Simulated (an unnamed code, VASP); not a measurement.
## SnO2: VASP beside the unnamed code

```xyz
6
Lattice="4.7130 0.0000 0.0000 0.0000 4.7130 0.0000 0.0000 0.0000 3.1681" Properties=species:S:1:pos:R:3 pbc="T T T"
Sn    0.0000    0.0000    0.0000
Sn    2.3565    2.3565    1.5840
O     1.4386    1.4386    0.0000
O     0.9179    3.7951    1.5840
O     3.7951    0.9179    1.5840
O     3.2744    3.2744    0.0000
```

Change from the starting cell: hydrostatic strain -1.0%.

Alike in both runs: task single point; functional r2SCAN; k mesh 6 × 6 × 8; no spin polarisation.

```csv
,VASP,unnamed code
version,VASP 6.6.1,unnamed code
potentials or method,"VASP PAW PBE potentials, release 64 (Sn_d, O)","plane waves, PAW"
plane-wave cutoff (eV),520,500
occupations,"gaussian, width 0.01 eV",fixed
valence electrons in the cell,52,52
```

```tsv
	VASP	unnamed code	unnamed code less VASP
gap on the k mesh at the Fermi level (eV)	2.15	2.12	-0.030
pressure (GPa)	8.1	6.9	-1.24
traceless stress, the component that is largest in VASP (GPa)	1.52	1.15	-0.370
rms of the force components (eV/Å)	0.013	0.000	-0.0127
```

VASP's potentials were made for PBE, not for r2SCAN. Atom by atom the forces differ by 0.013 eV/Å (rms over components).

How long it took:

- unnamed code: 6.1 s of wall time on 2 threads of an AMD EPYC 7R13 (Zen 3), started by `dft run input.yaml --threads 2 --pin off --max-ram 20275MiB --backend cpu --events-out ev --progress --plain --runs-dir out`.

Each run was timed once on a host shared with other jobs, which can slow it. A time includes anything else that the run computed. The unnamed code was a development build.
